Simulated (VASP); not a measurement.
# BI2 (Ibam) in VASP: single point with HSE06

Aim: the single point of BI2 with HSE06.

All numbers are computed with VASP 6.6.1; they aren't measurements. Logs are shortened: lines on timing, memory, paths and dates and some standing lists are left out, and cuts for length are marked.

### 1 The cell of the first run

Symmetry: Ibam, No. 72, orthorhombic system. The conventional cell has a = 5.968 Å, b = 11.208 Å, c = 5.978 Å, α = 90.00°, β = 90.00°, γ = 90.00°. I (site symmetry m) has 2 B at 2.39 Å within 3.2 Å. B (site symmetry 222) has 4 I at 2.39 Å and 2 B at 2.99 Å within 3.2 Å.

### 2 Single point, HSE06

POSCAR

```
BI2
1.0
    0.0000000000      0.0000000000      5.9776010000
    5.9676960000      0.0000000000      0.0000000000
    2.9838480000      5.6041860000     -2.9888000000
I B
4 2
Direct
    0.1181100000      0.1032000000      0.2362200000
    0.8818900000      0.8968000000      0.7637800000
    0.3818900000      0.3394200000      0.7637800000
    0.6181100000      0.6605800000      0.2362200000
    0.2500000000      0.0000000000      0.0000000000
    0.7500000000      0.0000000000      0.0000000000
```

INCAR.step1

```
ALGO = Normal
EDIFF = 1E-5
ENCUT = 420
GGA = PE
GGA_COMPAT = False
ISIF = 2
ISMEAR = -1
LASPH = True
LCHARG = False
LREAL = False
LWAVE = True
NBANDS = 26
NELM = 120
PREC = Accurate
SIGMA = 0.0426
```

INCAR.step2

```
ALGO = Normal
EDIFF = 1E-6
ENCUT = 420
GGA = PE
GGA_COMPAT = False
HFSCREEN = 0.2079
ISIF = 2
ISMEAR = -1
ISTART = 1
LASPH = True
LCHARG = False
LHFCALC = True
LREAL = False
LWAVE = False
NBANDS = 26
NELM = 120
PREC = Accurate
PRECFOCK = Normal
SIGMA = 0.0426
```

KPOINTS

```
k-points
0
Gamma
  2 2 2
```

Potentials or basis: VASP PAW PBE potentials, release 64 (I, B).

Launch:

```console
cat potpaw_PBE.64/I/POTCAR potpaw_PBE.64/B/POTCAR > POTCAR
cp INCAR.step1 INCAR
mpirun -np 1 vasp_std > vasp.out
cp INCAR.step2 INCAR
mpirun -np 1 vasp_std > vasp.out
```

OUTCAR:

```text
EDIFF = 1E-6
   ENCUT = 420
   GGA = PE
   HFSCREEN = 0.2079
   ISIF = 2
   ISMEAR = -1
   ISTART = 1
   LASPH = True
   LHFCALC = True
   LREAL = False
   NELM = 120
   PREC = Accurate
   PRECFOCK = Normal

 ion  position               nearest neighbor table
   1  0.118  0.103  0.236-   5 2.39   6 2.39
   2  0.882  0.897  0.764-   6 2.39   5 2.39
   3  0.382  0.339  0.764-   5 2.39   6 2.39
   4  0.618  0.661  0.236-   6 2.39   5 2.39
   5  0.250  0.000  0.000-   3 2.39   1 2.39   4 2.39   2 2.39
   6  0.750  0.000  0.000-   4 2.39   2 2.39   3 2.39   1 2.39

  LATTYP: Found a body centered orthorhombic cell.
 ALAT       =     5.9676960000
 B/A-ratio  =     1.0016597695
 C/A-ratio  =     1.8781740893

  Lattice vectors:

 A1 = (  -2.9838480000,  -5.6041860000,   2.9888000000)
 A2 = (   2.9838480000,  -5.6041860000,  -2.9888010000)
 A3 = (   2.9838480000,   5.6041860000,   2.9888010000)

Analysis of symmetry for initial positions (statically):
=====================================================================
 Subroutine PRICEL returns:
 Original cell was already a primitive cell.

 Routine SETGRP: Setting up the symmetry group for a
 body centered orthorhombic supercell.

 Subroutine GETGRP returns: Found  8 space group operations
 (whereof  4 operations were pure point group operations)
 out of a pool of  8 trial point group operations.

The static configuration has the point symmetry C_2h.
 The point group associated with its full space group is D_2h.

Analysis of symmetry for dynamics (positions and initial velocities):
=====================================================================
 Subroutine PRICEL returns:
 Original cell was already a primitive cell.

 Routine SETGRP: Setting up the symmetry group for a
 body centered orthorhombic supercell.

 Subroutine GETGRP returns: Found  8 space group operations
 (whereof  4 operations were pure point group operations)
 out of a pool of  8 trial point group operations.

The dynamic configuration has the point symmetry C_2h.
 The point group associated with its full space group is D_2h.

 Subroutine INISYM returns: Found  8 space group operations
 (whereof  4 operations are pure point group operations),
 and found     1 'primitive' translations

----------------------------------------------------------------------------------------

                                     Primitive cell

  volume of cell :     199.9154

  direct lattice vectors                    reciprocal lattice vectors
     0.000000000  0.000000000  5.977601000     0.000000000  0.089219008  0.167291193
     5.967696000  0.000000000  0.000000000     0.167568857 -0.089219023  0.000000000
     2.983848000  5.604186000 -2.988800000     0.000000000  0.178438046  0.000000000

  length of vectors
     5.977601000  5.967696000  7.017348149     0.189595291  0.189840344  0.178438046

  position of ions in fractional coordinates (direct lattice)
     0.118110000  0.103200000  0.236220000
     0.881890000  0.896800000  0.763780000
     0.381890000  0.339420000  0.763780000
     0.618110000  0.660580000  0.236220000
     0.250000000  0.000000000  0.000000000
     0.750000000  0.000000000  0.000000000

  ion indices of the primitive-cell ions
   primitive index   ion index
                 1           1
                 2           2
                 3           3
                 4           4
                 5           5
                 6           6

----------------------------------------------------------------------------------------

 KPOINTS: k-points

Automatic generation of k-mesh.
 Grid dimensions read from file:
 generate k-points for:    2    2    2

 Generating k-lattice:

  Cartesian coordinates                     Fractional coordinates (reciprocal lattice)
     0.000000000  0.044609504  0.083645596     0.500000000  0.000000000  0.000000000
     0.083784429 -0.044609512  0.000000000     0.000000000  0.500000000  0.000000000
     0.000000000  0.089219023  0.000000000     0.000000000  0.000000000  0.500000000

  Length of vectors
     0.094797646  0.094920172  0.089219023

  Shift w.r.t. Gamma in fractional coordinates (k-lattice)
     0.000000000  0.000000000  0.000000000

 Subroutine IBZKPT returns following result:
 ===========================================

 Found      5 irreducible k-points:

 Following reciprocal coordinates:
            Coordinates               Weight
  0.000000  0.000000  0.000000      1.000000
  0.500000  0.000000 -0.000000      2.000000
  0.000000  0.500000 -0.000000      2.000000
  0.500000  0.500000 -0.000000      2.000000
  0.000000  0.000000  0.500000      1.000000
   k-points           NKPTS =      5   k-points in BZ     NKDIM =      8   number of bands    NBANDS=     26
   number of dos      NEDOS =    301   number of ions     NIONS =      6
   total plane-waves  NPLWV =  76800
   dimension x,y,z NGX =    40 NGY =   40 NGZ =   48
   dimension x,y,z NGXF=    80 NGYF=   80 NGZF=   96
   ions per type =               4   2
   NGX,Y,Z   is equivalent  to a cutoff of  11.12, 11.14, 11.37 a.u.
   NGXF,Y,Z  is equivalent  to a cutoff of  22.25, 22.29, 22.74 a.u.
 SYSTEM =  unknown system
   PREC   = accura    normal or accurate (medium, high low for compatibility)
   ISTART =      1    job   : 0-new  1-cont  2-samecut
   ICHARG =      0    charge: 1-file 2-atom 10-const
   ISPIN  =      1    spin polarized calculation?
   LNONCOLLINEAR =      F non collinear calculations
   LSORBIT =      F    spin-orbit coupling
   LASPH  =      T    aspherical Exc in radial PAW
   ENCUT  =  420.0 eV  30.87 Ry    5.56 a.u.   9.99  9.97 11.73*2*pi/ulx,y,z
   NELM   =    120;   NELMIN=  2; NELMDL=  0     # of ELM steps
   EDIFF  = 0.1E-05   stopping-criterion for ELM
   LREAL  =      F    real-space projection
   EDIFFG = 0.1E-04   stopping-criterion for IOM
   NSW    =      0    number of steps for IOM
   IBRION =     -1    ionic relax: 0-MD 1-quasi-New 2-CG
   NFREE  =      0    steps in history (QN), initial steepest desc. (CG)
   ISIF   =      2    stress and relaxation
   ISYM   =      3    0-nonsym 1-usesym 2-fastsym
   POTIM  = 0.5000    time-step for ionic-motion
   TEBEG  =    0.0;   TEEND  =   0.0 temperature during run
   PSTRESS=    0.0 pullay stress
   NELECT =      34.0000    total number of electrons
   NUPDOWN=      -1.0000    fix difference up-down
   EMIN   =  10.00;   EMAX   =-10.00  energy-range for DOS
   EFERMI =   0.00;   METHOD = LEGACY
   ISMEAR =    -1;   SIGMA  =   0.04  broadening in eV -4-tet -1-fermi 0-gaus
   EFERMI_NEDOS =   21; number of points for ismear=-14 and -15
   IALGO  =     38    algorithm
   IMIX   =      1    mixing-type and parameters
     AMIX     =   0.40;   BMIX     =  1.00
     AMIX_MAG =   1.60;   BMIX_MAG =  1.00
  volume/ion in A,a.u.               =      33.32       224.85
  Fermi-wavevector in a.u.,A,eV,Ry     =   0.907025  1.714028 11.193427  0.822694
  Thomas-Fermi vector in A             =   2.030783
   LORBIT       =      0    0 simple, 1 ext, 2 COOP (PROOUT), +10 PAW based schemes
   GGA     = PE    functional components
   LHFCALC =     T    Hartree Fock is set to
   PRECFOCK=normal    Normal, Fast or Accurate (Low or Medium for compatibility)
   ENCUT4O =  -1.0   cutoff for four orbital integrals eV
   NKREDX  =     1    reduce k-point grid by
   NKREDY  =     1    reduce k-point grid by
   NKREDZ  =     1    reduce k-point grid by
   AEXX    =    0.2500 exact exchange contribution
   HFSCREEN=    0.2079 screening length (either q_TF or 0.3 A-1)
   HFSCREENC=   0.2079 screening length for correlation (either q_TF or 0.3 A-1)
   ENCUTFOCK=  -1.0 apply spherical cutoff to Coloumb kernel
   IVDW    =     0    specifies the selected vdW correction
   LEPSILON=     F    determine dielectric tensor
   LRPA    =     F    only Hartree local field effects (RPA)
 non-spin polarized calculation
  energy-cutoff  :      420.00
  volume of cell :      199.92
 maximum number of plane-waves:      3922
 NGX is ok and might be reduce to    40

 number of electron      34.0000001 magnetization

 Free energy of the ion-electron system (eV)
  ---------------------------------------------------
  ext. energy  EPLUGINS =         0.00000000
  ---------------------------------------------------
  free energy    TOTEN  =       -19.07572980 eV

  energy without entropy =      -19.03516834  energy(sigma->0) =      -19.05544907

 E-fermi :   4.0644     XC(G=0):  -6.7349

 val. band max:        3.9182933731   @ k =   0.0000   0.0000   0.0000
 cond. band min:       4.0760549536   @ k =   0.5000   0.0000  -0.0000
 fundamental gap:      0.1577615806
 Fermi energy:         4.0643855918

 k-point     1 :       0.0000    0.0000    0.0000
  band No.  band energies     occupation
      1     -12.9189      2.00000
      2     -11.4675      2.00000
      3     -11.3065      2.00000
      4     -11.2512      2.00000
      5      -5.2768      2.00000
      6      -5.0125      2.00000
[... 18 lines left out ...]
     25       9.0725      0.00000
     26       9.1096      0.00000

 k-point     2 :       0.5000    0.0000   -0.0000
  band No.  band energies     occupation
      1     -12.2430      2.00000
      2     -12.2430      2.00000
      3     -11.3493      2.00000
      4     -11.3493      2.00000
      5      -4.8699      2.00000
      6      -4.8699      2.00000
[... 18 lines left out ...]
     25       9.3497      0.00000
     26       9.3497      0.00000

 k-point     3 :       0.0000    0.5000   -0.0000
  band No.  band energies     occupation
      1     -12.7073      2.00000
      2     -11.5445      2.00000
      3     -11.4844      2.00000
      4     -11.3446      2.00000
      5      -5.2689      2.00000
      6      -4.6504      2.00000
[... 18 lines left out ...]
     25       9.3935      0.00000
     26       9.7770      0.00000

 k-point     4 :       0.5000    0.5000   -0.0000
  band No.  band energies     occupation
      1     -12.1653      2.00000
      2     -12.1653      2.00000
      3     -11.4313      2.00000
      4     -11.4313      2.00000
      5      -4.9911      2.00000
      6      -4.9911      2.00000
[... 18 lines left out ...]
     25      10.1076      0.00000
     26      10.1076      0.00000

 k-point     5 :       0.0000    0.0000    0.5000
  band No.  band energies     occupation
      1     -12.7116      2.00000
      2     -11.5956      2.00000
      3     -11.4864      2.00000
      4     -11.3145      2.00000
      5      -5.4090      2.00000
      6      -4.6404      2.00000
[... 18 lines left out ...]
     25       8.5104      0.00000
     26       8.8941      0.00000

------------------------ aborting loop because EDIFF is reached ----------------------------------------

  FORCE on cell =-STRESS in cart. coord.  units (eV):
  Direction    XX          YY          ZZ          XY          YZ          ZX
  --------------------------------------------------------------------------------------
  -------------------------------------------------------------------------------------
  Total       -1.6506895     -1.5565248     -1.6860921      0.0000000     -0.0000001      0.0000000
  in kB      -13.2290854    -12.4744228    -13.5128112      0.0000000     -0.0000011      0.0000000
  external PRESSURE =     -13.0721065 kB  Pullay stress =       0.0000000 kB

 VOLUME and BASIS-vectors are now :
 -----------------------------------------------------------------------------
  energy-cutoff  :      420.00
  volume of cell :      199.92
      direct lattice vectors                 reciprocal lattice vectors
     0.000000000  0.000000000  5.977601000     0.000000000  0.089219008  0.167291193
     5.967696000  0.000000000  0.000000000     0.167568857 -0.089219023  0.000000000
     2.983848000  5.604186000 -2.988800000     0.000000000  0.178438046  0.000000000

 POSITION                                       TOTAL-FORCE (eV/Angst)
 -----------------------------------------------------------------------------------
      1.32071      1.32382      0.00000        -0.286632     -0.535202     -0.000000
      7.63083      4.28037      2.98880         0.286632      0.535202      0.000000
      4.30456      4.28037      0.00000        -0.286632      0.535202      0.000000
      4.64699      1.32382      2.98880         0.286632     -0.535202     -0.000000
      0.00000      0.00000      1.49440        -0.000000     -0.000000     -0.000000
      0.00000      0.00000      4.48320        -0.000000     -0.000000      0.000000
 -----------------------------------------------------------------------------------
    total drift:                                0.000000     -0.000000     -0.000000

  FREE ENERGIE OF THE ION-ELECTRON SYSTEM (eV)
  ---------------------------------------------------
  free  energy   TOTEN  =       -19.0757297978 eV

  energy  without entropy=      -19.0351683387  energy(sigma->0) =      -19.05544907
```

Run time: 6.2 min. Hardware: 1 thread of Intel Xeon 8481C, shared host; peak memory 0.38 GiB.

Results:

* Free energy: -19.0757 eV
* Pressure: -1.3 GPa
* Largest force: 0.607 eV/Å
* Band gap on the k mesh: zero (bands 17 and 18 overlap by 0.33 eV)

Forces in eV/Å, atoms in the order of the input:
```
I   -0.287 -0.535  0.000
I    0.287  0.535  0.000
I   -0.287  0.535  0.000
I    0.287 -0.535  0.000
B    0.000  0.000  0.000
B    0.000  0.000  0.000
```

Stress tensor (GPa, compression positive):
```
-1.32  0.00  0.00
 0.00 -1.25  0.00
 0.00  0.00 -1.35
```

Caveat: the k points lie up to 0.60 Å⁻¹ apart; the PAW data sets were made with another functional, which shifts forces and pressure a little; spin-orbit coupling is left out, which moves the levels of the heavy elements; this functional lacks dispersion, which binds layers or chains, so the pressure and a relaxed spacing across them are unreliable.

The gap in the log of VASP goes by the Fermi energy; the results here count the filled bands.